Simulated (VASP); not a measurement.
A run of VASP 6.6.1:

POSCAR

```
Au
1.0
    2.8603247244      0.0000000000      0.0000000000
    0.0000000000      4.6708907156      0.0000000000
    0.0000000000      0.0000000000     16.0000000000
Au
1
Direct
    0.0000000000      0.0000000000      0.5000000000
```

INCAR.step1

```
SYSTEM = Au
ALGO     = Normal         ! electronic algorithm
DIPOL    = 0.5 0.5 0.500
EDIFF    = 1E-6           ! SCF threshold, eV
ENCUT    = 400            ! plane-wave cutoff, eV
GGA      = PE             ! functional
GGA_COMPAT= .False.      
IDIPOL   = 3            
ISIF     = 2              ! what is computed and relaxed
ISMEAR   = -1             ! smearing method
LASPH    = .True.         ! aspherical terms in the spheres
LCHARG   = .True.         ! write CHGCAR
LDIPOL   = .True.       
LMAXMIX  = 4              ! l up to which the mixer works
LORBIT   = 11             ! projections on sites
LREAL    = .False.        ! projectors in reciprocal space
LWAVE    = .False.        ! write WAVECAR
NBANDS   = 12             ! bands
NEDOS    = 2001           ! points of the DOS
NELM     = 120            ! most SCF steps
NELMDL   = -8           
PREC     = Accurate       ! precision mode
SIGMA    = 0.1            ! smearing width, eV
```

File KPOINTS.step1:

```
k-points
0
Gamma
  14 9 1
  0 0 0
```

File INCAR.step2:

```
SYSTEM = Au
ALGO     = Normal         ! electronic algorithm
DIPOL    = 0.5 0.5 0.500
EDIFF    = 1E-6           ! SCF threshold, eV
ENCUT    = 400            ! plane-wave cutoff, eV
GGA      = PE             ! functional
GGA_COMPAT= .False.      
ICHARG   = 11             ! starting density
IDIPOL   = 3            
ISIF     = 2              ! what is computed and relaxed
ISMEAR   = -5             ! smearing method
LASPH    = .True.         ! aspherical terms in the spheres
LCHARG   = .False.        ! write CHGCAR
LDIPOL   = .True.       
LMAXMIX  = 4              ! l up to which the mixer works
LORBIT   = 11             ! projections on sites
LREAL    = .False.        ! projectors in reciprocal space
LWAVE    = .False.        ! write WAVECAR
NEDOS    = 2001           ! points of the DOS
NELM     = 120            ! most SCF steps
NELMDL   = -8           
PREC     = Accurate       ! precision mode
SIGMA    = 0.1            ! smearing width, eV
```

KPOINTS.step2

```
k-points
0
Gamma
  21 14 1
  0 0 0
```

Potentials or basis: VASP PAW PBE potentials, release 64 (Au).

The run is started by

```console
$ cat potpaw_PBE.64/Au/POTCAR > POTCAR
$ cp INCAR.step1 INCAR
$ cp KPOINTS.step1 KPOINTS
$ mpirun -np 1 vasp_std > vasp.out
$ cp INCAR.step2 INCAR
$ cp KPOINTS.step2 KPOINTS
$ mpirun -np 1 vasp_std > vasp.out
```

Hardware: 1 thread of Intel(R) Xeon(R) Processor (Emerald Rapids), on a shared host.

**Question.** Estimate the wall time of this run.

**Answer.** Wall time 2.5 min on 1 thread of Intel(R) Xeon(R) Processor (Emerald Rapids), with other jobs on the host, peak memory 0.3 GiB. Counts: k points 88.
